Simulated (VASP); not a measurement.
DyBe: single point with PBE

The system is DyBe.

```
CELL_PARAMETERS angstrom
2.38039 -2.38429 0.00000
2.38039 2.38429 0.00000
0.00000 0.00000 3.43687
ATOMIC_POSITIONS crystal
Dy 0.50000 0.50000 0.50000
Be 0.00000 0.00000 0.00000
```

The cell was generated, and may not be a known phase.

```
Program                : VASP 6.6.1
Task                   : single point
Functional             : PBE
Potentials or basis    : VASP PAW PBE potentials, release 64 (Dy, Be)
Cutoff                 : 600 eV
k mesh                 : 7 × 7 × 5
Occupations            : gaussian, width 0.2 eV
Spin                   : no spin polarisation
Dipole correction      : no
Further INCAR settings : ALGO = Normal; EDIFF = 1e-06; NBANDS = 18
```

- Pressure: -0.3 GPa
- Band gap on the k mesh: zero (bands 11 and 12 overlap by 0.09 eV)

Stress tensor (GPa, compression positive):
```
 0.18  0.00  0.00
 0.00  0.01  0.00
 0.00  0.00 -1.16
```

Levels at points of the mesh, in eV from the Fermi level:
```
           k point  band 10  band 11  band 12  band 13  band 14  band 15
(0.00, 0.00, 0.00)    -0.09    -0.09    -0.07     0.49     0.52     4.45
```

It took 92 s on 1 thread of Intel(R) Xeon(R) Processor (Emerald Rapids), with other jobs on the host, peak memory 0.2 GiB.

Caveat: the k points lie up to 0.37 Å⁻¹ apart; spin-orbit coupling is left out, which moves the levels of the heavy elements; semilocal functionals describe open f shells poorly, which spoils levels, moments and volumes. Spin polarisation is off, so any magnetic state and its effect on volume and gap are missing.
